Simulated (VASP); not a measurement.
# Al5Si in VASP: a series of runs

Runs on Al5Si. Level: PBE. Tasks: single point.

Everything below comes from runs of VASP 6.6.1. Logs are shortened: lines on timing, memory, paths and dates and some standing lists are left out, and cuts for length are marked.

### Step 1. The cell of the first run

The cell holds a slab with vacuum, 6 atoms: a = 2.857 Å, b = 2.857 Å, c = 26.103 Å, α = 90.00°, β = 90.00°, γ = 90.00°.

### Step 2. Single point, PBE

INCAR reads:

```
PREC = Accurate ; ENCUT = 520
EDIFF = 1E-6 ; ISMEAR = -1
SIGMA = 0.08 ; LREAL = F
LASPH = T ; NELM = 60
ALGO = Normal ; ISIF = 2
LWAVE = F ; LCHARG = T
LDIPOL = T ; IDIPOL = 3
DIPOL = 0.5 0.5 0.500 ; GGA = PE
LELF = T ; LVHAR = T
LVACPOTAV = T ; NBANDS = 18
```

KPOINTS reads:

```
regular mesh
0
Gamma
  14 14 1
```

POSCAR reads:

```
Al5Si
1.0
    2.8574853682      0.0000000000      0.0000000000
    0.0000000000      2.8574853682      0.0000000000
    0.0000000000      0.0000000000     26.1027000000
Si Al
1 5
Direct
    0.2500000000      0.2500000000      0.3046289729
    0.7500000000      0.7500000000      0.3834679539
    0.2500000000      0.2500000000      0.4612594304
    0.7500000000      0.7500000000      0.5387405689
    0.2500000000      0.2500000000      0.6165320451
    0.7500000000      0.7500000000      0.6953710288
```

Potentials or basis: VASP PAW PBE potentials, release 64 (Si, Al).

Command:

```sh
cat potpaw_PBE.64/Si/POTCAR potpaw_PBE.64/Al/POTCAR > POTCAR
mpirun -np 1 vasp_std > vasp.out
```

OUTCAR:

```text
PREC = Accurate
   ENCUT = 520
   EDIFF = 1E-6
   ISMEAR = -1
   LREAL = F
   LASPH = T
   NELM = 60
   ISIF = 2
   GGA = PE

 ion  position               nearest neighbor table
   1  0.250  0.250  0.305-   2 2.88   2 2.88   2 2.88   2 2.88
   2  0.750  0.750  0.383-   3 2.86   3 2.86   3 2.86   3 2.86   1 2.88   1 2.88   1 2.88   1 2.88

   3  0.250  0.250  0.461-   4 2.86   4 2.86   4 2.86   4 2.86   2 2.86   2 2.86   2 2.86   2 2.86

   4  0.750  0.750  0.539-   3 2.86   3 2.86   3 2.86   3 2.86   5 2.86   5 2.86   5 2.86   5 2.86

   5  0.250  0.250  0.617-   4 2.86   4 2.86   4 2.86   4 2.86   6 2.88   6 2.88   6 2.88   6 2.88

   6  0.750  0.750  0.695-   5 2.88   5 2.88   5 2.88   5 2.88

  LATTYP: Found a simple tetragonal cell.
 ALAT       =     2.8574853682
 C/A-ratio  =     9.1348499245

  Lattice vectors:

 A1 = (   2.8574853682,   0.0000000000,   0.0000000000)
 A2 = (   0.0000000000,   2.8574853682,   0.0000000000)
 A3 = (   0.0000000000,   0.0000000000,  26.1027000000)

Analysis of symmetry for initial positions (statically):
=====================================================================
 Subroutine PRICEL returns:
 Original cell was already a primitive cell.

 Routine SETGRP: Setting up the symmetry group for a
 simple tetragonal supercell.

 Subroutine GETGRP returns: Found  8 space group operations
 (whereof  2 operations were pure point group operations)
 out of a pool of 16 trial point group operations.

The static configuration has the point symmetry C_1h.
 The point group associated with its full space group is C_4v.

Analysis of symmetry for dynamics (positions and initial velocities):
=====================================================================
 Subroutine PRICEL returns:
 Original cell was already a primitive cell.

 Routine SETGRP: Setting up the symmetry group for a
 simple tetragonal supercell.

 Subroutine GETGRP returns: Found  8 space group operations
 (whereof  2 operations were pure point group operations)
 out of a pool of 16 trial point group operations.

The dynamic configuration has the point symmetry C_1h.
 The point group associated with its full space group is C_4v.

 Subroutine INISYM returns: Found  8 space group operations
 (whereof  2 operations are pure point group operations),
 and found     1 'primitive' translations

----------------------------------------------------------------------------------------

                                     Primitive cell

  volume of cell :     213.1344

  direct lattice vectors                    reciprocal lattice vectors
     2.857485368  0.000000000  0.000000000     0.349958047  0.000000000  0.000000000
     0.000000000  2.857485368  0.000000000     0.000000000  0.349958047  0.000000000
     0.000000000  0.000000000 26.102700000     0.000000000  0.000000000  0.038310213

  length of vectors
     2.857485368  2.857485368 26.102700000     0.349958047  0.349958047  0.038310213

  position of ions in fractional coordinates (direct lattice)
     0.250000000  0.250000000  0.304628973
     0.750000000  0.750000000  0.383467954
     0.250000000  0.250000000  0.461259430
     0.750000000  0.750000000  0.538740569
     0.250000000  0.250000000  0.616532045
     0.750000000  0.750000000  0.695371029

  ion indices of the primitive-cell ions
   primitive index   ion index
                 1           1
                 2           2
                 3           3
                 4           4
                 5           5
                 6           6

----------------------------------------------------------------------------------------

 KPOINTS: regular mesh

Automatic generation of k-mesh.
 Grid dimensions read from file:
 generate k-points for:   14   14    1

 Generating k-lattice:

  Cartesian coordinates                     Fractional coordinates (reciprocal lattice)
     0.024997003  0.000000000  0.000000000     0.071428571  0.000000000  0.000000000
     0.000000000  0.024997003  0.000000000     0.000000000  0.071428571  0.000000000
     0.000000000  0.000000000  0.038310213     0.000000000  0.000000000  1.000000000

  Length of vectors
     0.024997003  0.024997003  0.038310213

  Shift w.r.t. Gamma in fractional coordinates (k-lattice)
     0.000000000  0.000000000  0.000000000

 Subroutine IBZKPT returns following result:
 ===========================================

 Found     36 irreducible k-points:

 Following reciprocal coordinates:
            Coordinates               Weight
  0.000000  0.000000  0.000000      1.000000
  0.071429  0.000000  0.000000      4.000000
  0.142857  0.000000  0.000000      4.000000
  0.214286  0.000000  0.000000      4.000000
  0.285714  0.000000  0.000000      4.000000
  0.357143  0.000000  0.000000      4.000000
[... 16 lines left out ...]
  0.285714  0.214286  0.000000      8.000000
  0.357143  0.214286  0.000000      8.000000
 [... further k-points ...]
   k-points           NKPTS =     36   k-points in BZ     NKDIM =     36   number of bands    NBANDS=     18
   number of dos      NEDOS =    301   number of ions     NIONS =      6
   total plane-waves  NPLWV = 112896
   dimension x,y,z NGX =    24 NGY =   24 NGZ =  196
   dimension x,y,z NGXF=    48 NGYF=   48 NGZF=  392
   ions per type =               1   5
   NGX,Y,Z   is equivalent  to a cutoff of  13.96, 13.96, 12.48 a.u.
   NGXF,Y,Z  is equivalent  to a cutoff of  27.93, 27.93, 24.97 a.u.
 SYSTEM =  unknown system
   PREC   = accura    normal or accurate (medium, high low for compatibility)
   ISTART =      0    job   : 0-new  1-cont  2-samecut
   ICHARG =      2    charge: 1-file 2-atom 10-const
   ISPIN  =      1    spin polarized calculation?
   LNONCOLLINEAR =      F non collinear calculations
   LSORBIT =      F    spin-orbit coupling
   LASPH  =      T    aspherical Exc in radial PAW
   ENCUT  =  520.0 eV  38.22 Ry    6.18 a.u.   5.31  5.31 48.53*2*pi/ulx,y,z
   NELM   =     60;   NELMIN=  2; NELMDL= -5     # of ELM steps
   EDIFF  = 0.1E-05   stopping-criterion for ELM
   LREAL  =      F    real-space projection
   EDIFFG = 0.1E-04   stopping-criterion for IOM
   NSW    =      0    number of steps for IOM
   IBRION =     -1    ionic relax: 0-MD 1-quasi-New 2-CG
   NFREE  =      0    steps in history (QN), initial steepest desc. (CG)
   ISIF   =      2    stress and relaxation
   ISYM   =      2    0-nonsym 1-usesym 2-fastsym
   POTIM  = 0.5000    time-step for ionic-motion
   TEBEG  =    0.0;   TEEND  =   0.0 temperature during run
   PSTRESS=    0.0 pullay stress
   NELECT =      19.0000    total number of electrons
   NUPDOWN=      -1.0000    fix difference up-down
   EMIN   =  10.00;   EMAX   =-10.00  energy-range for DOS
   EFERMI =   0.00;   METHOD = LEGACY
   ISMEAR =    -1;   SIGMA  =   0.08  broadening in eV -4-tet -1-fermi 0-gaus
   EFERMI_NEDOS =   21; number of points for ismear=-14 and -15
   IALGO  =     38    algorithm
   IMIX   =      4    mixing-type and parameters
     AMIX     =   0.40;   BMIX     =  1.00
     AMIX_MAG =   1.60;   BMIX_MAG =  1.00
  volume/ion in A,a.u.               =      35.52       239.72
  Fermi-wavevector in a.u.,A,eV,Ry     =   0.731321  1.381997  7.276815  0.534831
  Thomas-Fermi vector in A             =   1.823509
   LORBIT       =      0    0 simple, 1 ext, 2 COOP (PROOUT), +10 PAW based schemes
   GGA     = PE    functional components
   LHFCALC =     F    Hartree Fock is set to
   AEXX    =    0.0000 exact exchange contribution
   IVDW    =     0    specifies the selected vdW correction
   LEPSILON=     F    determine dielectric tensor
   LRPA    =     F    only Hartree local field effects (RPA)
 non-spin polarized calculation
  energy-cutoff  :      520.00
  volume of cell :      213.13
 maximum number of plane-waves:      5790
 NGX is ok and might be reduce to    24

 dipolmoment           0.000000      0.000000      0.002194 electrons x Angstroem

 number of electron      19.0000000 magnetization

 dipolmoment           0.000000      0.000000     -0.015074 electrons x Angstroem

 Free energy of the ion-electron system (eV)
  ---------------------------------------------------
  ext. energy  EPLUGINS =         0.00000000
  ---------------------------------------------------
  free energy    TOTEN  =       -22.81433277 eV

  energy without entropy =      -22.75507132  energy(sigma->0) =      -22.78470204

 E-fermi :   1.4486     XC(G=0):  -5.5100

 val. band max:        1.4472887087   @ k =   0.2857   0.2143   0.0000
 cond. band min:       1.5279279075   @ k =   0.4286   0.4286   0.0000
 fundamental gap:      0.0806391988
 Fermi energy:         1.4485571133

 k-point     1 :       0.0000    0.0000    0.0000
  band No.  band energies     occupation
      1      -9.7097      2.00000
      2      -9.1593      2.00000
      3      -8.1137      2.00000
      4      -6.6471      2.00000
      5      -4.8085      2.00000
      6      -2.6667      2.00000
[... 10 lines left out ...]
     17       7.4133      0.00000
     18       7.5445      0.00000

 k-point     2 :       0.0714    0.0000    0.0000
  band No.  band energies     occupation
      1      -9.6190      2.00000
      2      -9.0680      2.00000
      3      -8.0228      2.00000
      4      -6.5571      2.00000
      5      -4.7194      2.00000
      6      -2.5790      2.00000
[... 10 lines left out ...]
     17       7.1968      0.00000
     18       7.4939      0.00000

 k-point     3 :       0.1429    0.0000    0.0000
  band No.  band energies     occupation
      1      -9.3473      2.00000
      2      -8.7943      2.00000
      3      -7.7507      2.00000
      4      -6.2873      2.00000
      5      -4.4526      2.00000
      6      -2.3172      2.00000
[... 412 lines left out ...]
 k-point    23 :       0.2857    0.2143    0.0000
  band No.  band energies     occupation
      1      -7.4657      2.00000
      2      -6.8934      2.00000
      3      -5.8618      2.00000
      4      -4.4164      2.00000
      5      -2.6064      2.00000
      6      -0.5307      2.00000
[... 10 lines left out ...]
     17       5.6168      0.00000
     18       6.0425      0.00000

 k-point    24 :       0.3571    0.2143    0.0000
  band No.  band energies     occupation
      1      -6.6786      2.00000
      2      -6.0902      2.00000
      3      -5.0659      2.00000
      4      -3.6339      2.00000
      5      -1.8727      2.00000
      6      -1.5448      2.00000
[... 10 lines left out ...]
     17       5.2586      0.00000
     18       6.2290      0.00000

 [... further k-points ...]

------------------------ aborting loop because EDIFF is reached ----------------------------------------

  FORCE on cell =-STRESS in cart. coord.  units (eV):
  Direction    XX          YY          ZZ          XY          YZ          ZX
  --------------------------------------------------------------------------------------
  -------------------------------------------------------------------------------------
  Total       -2.5706727     -2.5706727     -1.8013325      0.0000000      0.0000000      0.0000000
  in kB      -19.3243063    -19.3243063    -13.5410085      0.0000000      0.0000000      0.0000000
  external PRESSURE =     -17.3965404 kB  Pullay stress =       0.0000000 kB

 VOLUME and BASIS-vectors are now :
 -----------------------------------------------------------------------------
  energy-cutoff  :      520.00
  volume of cell :      213.13
      direct lattice vectors                 reciprocal lattice vectors
     2.857485368  0.000000000  0.000000000     0.349958047  0.000000000  0.000000000
     0.000000000  2.857485368  0.000000000     0.000000000  0.349958047  0.000000000
     0.000000000  0.000000000 26.102700000     0.000000000  0.000000000  0.038310213

 POSITION                                       TOTAL-FORCE (eV/Angst)
 -----------------------------------------------------------------------------------
      0.71437      0.71437      7.95164         0.000000     -0.000000      0.596153
      2.14311      2.14311     10.00955        -0.000000     -0.000000     -0.421365
      0.71437      0.71437     12.04012         0.000000     -0.000000     -0.118051
      2.14311      2.14311     14.06258        -0.000000     -0.000000     -0.043656
      0.71437      0.71437     16.09315         0.000000      0.000000      0.022930
      2.14311      2.14311     18.15106        -0.000000     -0.000000     -0.036012
 -----------------------------------------------------------------------------------
    total drift:                               -0.000000     -0.000000      0.000004

  FREE ENERGIE OF THE ION-ELECTRON SYSTEM (eV)
  ---------------------------------------------------
  free  energy   TOTEN  =       -22.8143327695 eV

  energy  without entropy=      -22.7550713160  energy(sigma->0) =      -22.78470204

 vacuum level on the upper side and lower side of the slab         5.640         5.974
```

Wall time 2.9 min (1 thread of AMD EPYC 9R45 (Zen 5), shared host); peak memory 0.34 GiB.

What came out:

```yaml
Free_energy: -22.8143 eV
Largest_force: 0.596 eV/Å
Band_gap_on_the_k_mesh: zero (an odd number of electrons rules out a gap without spin polarisation)
```

Forces on the atoms (eV/Å):
```
Si   0.000  0.000  0.596
Al   0.000  0.000 -0.421
Al   0.000  0.000 -0.118
Al   0.000  0.000 -0.044
Al   0.000  0.000  0.023
Al   0.000  0.000 -0.036
```

### Step 3. Single point, PBE

INCAR reads:

```
SYSTEM = Al5Si
PREC = Accurate
ENCUT = 520
EDIFF = 1E-6
ISMEAR = -1
SIGMA = 0.08
LREAL = .FALSE.
LASPH = .TRUE.
NELM = 80
ALGO = Normal
ISIF = 2
LWAVE = .FALSE.
LCHARG = .FALSE.
LDIPOL = .TRUE.
IDIPOL = 3
DIPOL = 0.5 0.5 0.500
GGA = PE
NBANDS = 18
```

KPOINTS reads:

```
Automatic mesh
0
G
  14 14 1
  0 0 0
```

POSCAR is that of step 2.

Potentials or basis: VASP PAW PBE potentials, release 64 (Si, Al).

Command:

```sh
cat potpaw_PBE.64/Si/POTCAR potpaw_PBE.64/Al/POTCAR > POTCAR
mpirun -np 1 vasp_std > vasp.out
```

It took 2.6 min on 1 thread of AMD EPYC 9R45 (Zen 5), shared host; peak memory 0.34 GiB.

Results (log left out):

```
Free energy            : -22.8143 eV
Largest force          : 0.596 eV/Å
Band gap on the k mesh : zero (an odd number of electrons rules out a gap without spin polarisation)
```

Forces on the atoms (eV/Å):
```
Si   0.000  0.000  0.596
Al   0.000  0.000 -0.421
Al   0.000  0.000 -0.118
Al   0.000  0.000 -0.044
Al   0.000  0.000  0.023
Al   0.000  0.000 -0.036
```

Levels at points of the mesh, in eV from the Fermi level:
| k point | band 8 | band 9 | band 10 | band 11 | band 12 | band 13 |
| --- | --- | --- | --- | --- | --- | --- |
| (0.00, 0.00, 0.00) | 0.34 | 2.49 | 3.88 | 4.30 | 5.09 | 5.09 |
| (0.50, 0.00, 0.00) | -3.55 | -2.04 | -1.79 | -0.12 | 0.40 | 1.76 |
| (0.50, 0.50, 0.00) | -1.33 | -1.21 | -0.67 | -0.09 | -0.09 | -0.08 |

### Step 4. Single point, PBE

INCAR reads:

```
SYSTEM = Al5Si
PREC = Accurate
ENCUT = 520
EDIFF = 1E-7
ISMEAR = -1
SIGMA = 0.08
LREAL = .FALSE.
LASPH = .TRUE.
NELM = 80
ALGO = Normal
ISIF = 2
LWAVE = .FALSE.
LCHARG = .TRUE.
LDIPOL = .TRUE.
IDIPOL = 3
DIPOL = 0.5 0.5 0.500
GGA = PE
LELF = .TRUE.
LVHAR = .TRUE.
LVACPOTAV = .TRUE.
NBANDS = 18
```

KPOINTS reads:

```
regular mesh
0
G
  14 14 1
  0 0 0
```

POSCAR reads:

```
Al5Si
1.0
    2.8574853682      0.0000000000      0.0000000000
    0.0000000000      2.8574853682      0.0000000000
    0.0000000000      0.0000000000     26.1027000000
Al Si
5 1
Direct
    0.2500000000      0.2500000000      0.3046289729
    0.7500000000      0.7500000000      0.3834679539
    0.7500000000      0.7500000000      0.5387405689
    0.2500000000      0.2500000000      0.6165320451
    0.7500000000      0.7500000000      0.6953710288
    0.2500000000      0.2500000000      0.4612594304
```

Potentials or basis: VASP PAW PBE potentials, release 64 (Al, Si).

Command:

```sh
cat potpaw_PBE.64/Al/POTCAR potpaw_PBE.64/Si/POTCAR > POTCAR
mpirun -np 1 vasp_std > vasp.out
```

Wall time 2.7 min (1 thread of AMD EPYC 9R45 (Zen 5), shared host); peak memory 0.34 GiB.

It converged, with:

- Free energy: -22.7590 eV
- Largest force: 0.262 eV/Å
- Band gap on the k mesh: zero (an odd number of electrons rules out a gap without spin polarisation)

Forces in eV/Å, atoms in the order of the input:
```
Al   0.000  0.000  0.103
Al   0.000  0.000  0.215
Al   0.000  0.000 -0.262
Al   0.000  0.000 -0.041
Al   0.000  0.000 -0.010
Si   0.000  0.000 -0.004
```

Levels at points of the mesh, in eV from the Fermi level:
```csv
k point,band 7,band 8,band 9,band 10,band 11,band 12,band 13,band 14
"(0.00, 0.00, 0.00)",-2.51,0.21,2.31,3.68,4.10,4.19,4.19,5.21
"(0.50, 0.00, 0.00)",-3.77,-3.51,-2.07,-1.66,0.11,0.32,1.66,1.98
"(0.50, 0.50, 0.00)",-1.29,-1.29,-1.07,-0.73,-0.12,0.01,0.01,0.41
```

### Step 5. Single point, PBE

INCAR reads:

```
PREC = Accurate ; ENCUT = 520
EDIFF = 1E-6 ; ISMEAR = -1
SIGMA = 0.08 ; LREAL = False
LASPH = True ; NELM = 60
ALGO = Normal ; ISIF = 2
LWAVE = False ; LCHARG = False
LDIPOL = True ; IDIPOL = 3
DIPOL = 0.5 0.5 0.500 ; GGA = PE
NBANDS = 18
```

KPOINTS reads:

```
Automatic mesh
0
Gamma
  14 14 1
```

POSCAR is that of step 4.

Command:

```sh
cat potpaw_PBE.64/Al/POTCAR potpaw_PBE.64/Si/POTCAR > POTCAR
mpirun -np 1 vasp_std > vasp.out
```

Run time: 2.3 min. Hardware: 1 thread of AMD EPYC 9R45 (Zen 5), shared host; peak memory 0.34 GiB.

It converged, with:

* Free energy: -22.7590 eV
* Largest force: 0.262 eV/Å
* Band gap on the k mesh: zero (an odd number of electrons rules out a gap without spin polarisation)

Forces on the atoms (eV/Å):
```
Al   0.000  0.000  0.103
Al   0.000  0.000  0.215
Al   0.000  0.000 -0.262
Al   0.000  0.000 -0.041
Al   0.000  0.000 -0.010
Si   0.000  0.000 -0.004
```

Levels at points of the mesh, in eV from the Fermi level:
| k point | band 7 | band 8 | band 9 | band 10 | band 11 | band 12 | band 13 | band 14 |
| --- | --- | --- | --- | --- | --- | --- | --- | --- |
| (0.00, 0.00, 0.00) | -2.51 | 0.21 | 2.31 | 3.69 | 4.10 | 4.19 | 4.19 | 5.21 |
| (0.50, 0.00, 0.00) | -3.77 | -3.51 | -2.07 | -1.66 | 0.11 | 0.32 | 1.66 | 1.98 |
| (0.50, 0.50, 0.00) | -1.29 | -1.29 | -1.07 | -0.73 | -0.12 | 0.01 | 0.01 | 0.41 |

The gap in the log of VASP goes by the Fermi energy; the results here count the filled bands.